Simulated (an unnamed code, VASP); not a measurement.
**S in VASP and in the unnamed code**

```
S
1.0
     3.42925    0.00000    0.00000
    -1.71462    2.96981    0.00000
     0.00000    0.00000    6.73887
S
4
Direct
  0.00000 0.00000 0.00000
  0.00000 0.00000 0.50000
  0.33333 0.66667 0.75000
  0.66667 0.33333 0.25000
```

Alike in both runs: functional r2SCAN; k mesh 6 × 6 × 2; occupations gaussian, width 0.1 eV; no spin polarisation.

The unnamed code relaxed the structure, and its values are those at the end. VASP's run is a single point on that final structure, the one shown.

```csv
,VASP,unnamed code
version,VASP 6.6.1,unnamed code
potentials or method,"VASP PAW PBE potentials, release 64 (S)","scalar-relativistic, plane waves, PAW"
plane-wave cutoff (eV),520,500
valence electrons in the cell,24,24
```

The unnamed code gave:

```
gap on the k mesh at the Fermi level (eV) : none
pressure (GPa)                            : 0.0
```

Q: Estimate VASP's values.

A: gap on the k mesh at the Fermi level (eV): none; pressure (GPa): -0.2.

VASP's potentials were made for PBE, not for r2SCAN. A gap of «none» marks a metal or a gap that the smearing closes.

The k mesh is coarse, so the values compare programs but aren't converged.
